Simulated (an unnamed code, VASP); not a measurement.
# Two plane-wave programs on VWC2

INCAR

```
PREC = Accurate ; ENCUT = 520
EDIFF = 1E-6 ; ISMEAR = -1
SIGMA = 0.05 ; LREAL = False
LASPH = True ; NELM = 150
ALGO = Normal ; ISIF = 2
LWAVE = False ; LCHARG = False
ISPIN = 2 ; MAGMOM = 0 2 0 0
LORBIT = 11 ; LMAXMIX = 4
LDAU = True ; LDAUTYPE = 2
LDAUL = 2 2 -1 ; LDAUU = 2 2 0
LDAUJ = 0 0 0 ; LDAUPRINT = 1
GGA = PE ; NBANDS = 30
```

File KPOINTS:

```
Automatic mesh
0
Gamma
  10 10 10
```

Contents of POSCAR:

```
VWC2
1.0
    1.5170411163      0.8758640969      4.9338931930
   -1.5170411163      0.8758640969      4.9338931930
    0.0000000000     -1.7517281937      4.9338931930
W V C
1 1 2
Direct
    0.0000000000      0.0000000000      0.0000000000
    0.5000000000      0.5000000000      0.5000000000
    0.2464940000      0.2464940000      0.2464940000
    0.7535060000      0.7535060000      0.7535060000
```

Contents of input.yaml:

```yaml
crystal:
  lattice:
    - [1.5170411163, 0.8758640969, 4.933893193]
    - [-1.5170411163, 0.8758640969, 4.933893193]
    - [0.0, -1.7517281937, 4.933893193]
  atoms:
    - { symbol: W, position: [0.0, 0.0, 0.0] }
    - { symbol: V, position: [0.5, 0.5, 0.5], spin: 2.0 }
    - { symbol: C, position: [0.246494, 0.246494, 0.246494] }
    - { symbol: C, position: [0.753506, 0.753506, 0.753506] }
hamiltonian:
  xc: pbe
  pseudopotentials: { kind: paw }
  hubbard:
    sites: [{ species: V, l: d, u_eff: 2.0 }, { species: W, l: d, u_eff: 2.0 }]
magnetization:
  spin_polarized: true
kpoints:
  mp_grid: { grid: [10, 10, 10] }
scf:
  occupations: { method: fermi_dirac, width: 0.05 }
  n_extra_bands: 10
output:
  forces: true
  stress: true
  eigenvalues: true
  dos: { projected: true, de: 0.05, nscf_kmesh: { grid: [15, 15, 15] } }
```

Alike in both runs: functional PBE; k mesh 10 × 10 × 10; occupations fermi-dirac, width 0.05 eV; collinear spin; Hubbard terms V d U = 2.0 eV, W d U = 2.0 eV.

|  | VASP | unnamed code |
| --- | --- | --- |
| version | VASP 6.6.1 | unnamed code |
| potentials or method | VASP PAW PBE potentials, release 64 (W_sv, V_sv, C) | unnamed-code PAW |
| plane-wave cutoff (eV) | 520 | 420 |
| valence electrons in the cell | 35 | 35 |
| task | single point | projected density of states |

VASP gave:

- gap on the k mesh at the Fermi level (eV): none
- pressure (GPa): 2.8
- traceless stress, the component that is largest in VASP (GPa): -0.27
- rms of the force components (eV/Å): 0.035
- net moment per atom (μB): 0.00
- size of the moment on the site where the two differ most (μB): 0.01

Task: What did the unnamed code give for the same quantities?

Result: gap on the k mesh at the Fermi level (eV): none; pressure (GPa): 1.4; traceless stress, the component that is largest in VASP (GPa): 0.39; rms of the force components (eV/Å): 0.093; net moment per atom (μB): 0.19; size of the moment on the site where the two differ most (μB): 0.77.

The net moments are unlike, so the other rows may belong to different states. Site moments also hang on the region over which each program counts them. The programs project onto different local orbitals, so the same U acts differently, and such runs can settle in different states. Atom by atom the forces differ by 0.058 eV/Å (rms over components). A gap of «none» marks a metal or a gap that the smearing closes.

Neither program's run includes spin-orbit coupling. Noted on the unnamed code's run: the magnetic or orbital state may not be the lowest.

How long it took:

|  | VASP | unnamed code |
| --- | --- | --- |
| wall time | not given | 135 s |
| run on | 1 core | 2 threads |
| processor | Intel Xeon 6975P-C (Granite Rapids) | Arm Neoverse V2 |
| launch command | `mpirun -np 1 vasp_std > vasp.out` | `dft run input.yaml --threads 2 --pin off --max-ram 5632MiB --backend cpu --events-out ev --progress --plain --runs-dir out` |

Each run was timed once on a shared host, so it is rough. A time includes anything else that the run computed. The unnamed code was a development build. These times show the scale of the cost.
